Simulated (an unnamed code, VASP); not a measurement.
CuO in VASP and in the unnamed code

```
CELL_PARAMETERS angstrom
4.16094 0.00000 0.00000
0.00000 4.16094 0.00000
0.00000 0.00000 3.88764
ATOMIC_POSITIONS crystal
Cu 0.50000 0.00000 0.50000
Cu 0.00000 0.50000 0.50000
Cu 0.00000 0.00000 0.00000
O 0.00000 0.00000 0.50000
O 0.50000 0.00000 0.00000
O 0.00000 0.50000 0.00000
```

Alike in both runs: functional r2SCAN; k mesh 7 × 7 × 7; occupations fermi-dirac, width 0.05 eV; no spin polarisation.

|  | VASP | unnamed code |
| --- | --- | --- |
| version | VASP 6.6.1 | unnamed code |
| potentials or method | VASP PAW PBE potentials, release 64 (Cu_sv_GW, O) | unnamed-code PAW |
| plane-wave cutoff (eV) | 900 | 500 |
| valence electrons in the cell | 75 | 75 |
| task | single point | band structure |

|  | VASP | unnamed code | unnamed code less VASP |
| --- | --- | --- | --- |
| gap on the k mesh at the Fermi level (eV) | none | none | - |
| pressure (GPa) | -5.1 | -4.8 | +0.32 |
| traceless stress, the component that is largest in VASP (GPa) | -2.21 | -2.28 | -0.071 |

VASP's potentials were made for PBE, not for r2SCAN. A gap of «none» marks a metal or a gap that the smearing closes. With one functional, cell and mesh, what is left measures potentials, basis and numerics.

How long it took:

- unnamed code: 21 s of wall time on 2 threads of an Arm Neoverse V1, started by `dft run input.yaml --threads 2 --pin off --max-ram 5632MiB --backend cpu --events-out ev --progress --plain --runs-dir out`.

Each run was timed once on a host shared with other jobs, which can slow it. A run may also have computed things that aren't shown. The unnamed code was a development build.
